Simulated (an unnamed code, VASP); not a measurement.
CsRe: VASP beside the unnamed code

```
Cs Re
1.0
     0.00000    3.42230    3.42230
     3.42230    0.00000    3.42230
     3.42230    3.42230    0.00000
Cs Re
1 1
Cartesian
  1.7112 1.7112 1.7112
  3.4223 3.4223 3.4223
```

Change from the starting cell: species swapped into the ZnTe type (F-43m, No. 216).

Alike in both runs: task relaxation of cell and atoms; functional PBE; k mesh 14 × 14 × 14; occupations gaussian, width 0.1 eV; no spin polarisation.

|  | VASP | unnamed code |
| --- | --- | --- |
| version | VASP 6.6.1 | unnamed code |
| potentials or method | VASP PAW PBE potentials, release 64 (Cs_sv, Re), cutoff 600 eV | scalar-relativistic, plane waves, PAW |
| valence electrons in the cell | 16 | 24 |

|  | VASP | unnamed code | unnamed code less VASP |
| --- | --- | --- | --- |
| gap on the k mesh at the Fermi level, each at its own relaxed structure (eV) | none | none | - |
| relaxed volume (Å³/atom) | 33.85 | 30.58 | -3.270 |
| relaxed cell length with the largest relative difference (Å) | 4.575 | 4.422 | -0.1523 |

A gap of «none» marks a metal or a gap that the smearing closes. VASP's potentials hold 16 valence electrons a cell and the unnamed code's 24, so a difference there can come from the potentials and not from the codes.

Neither program's run includes spin-orbit coupling. Noted on VASP's run: the volume moved by over 15 %.

Run times:

|  | VASP | unnamed code |
| --- | --- | --- |
| wall time | not given | 46 s |
| run on | 1 core | 1 thread |
| processor | Intel Xeon 6975P-C (Granite Rapids) | AMD EPYC 9R45 (Zen 5) |
| launch command | `mpirun -np 1 vasp_std > vasp.out` | `dft run input.yaml --threads 1 --pin off --max-ram 2048MiB --backend cpu --events-out ev --progress --plain --runs-dir out` |

Each time is that of a single run on a shared host, so it is rough. The unnamed code's time covers its whole relaxation, of 7 steps. The unnamed code was a development build. These times show the scale of the cost.
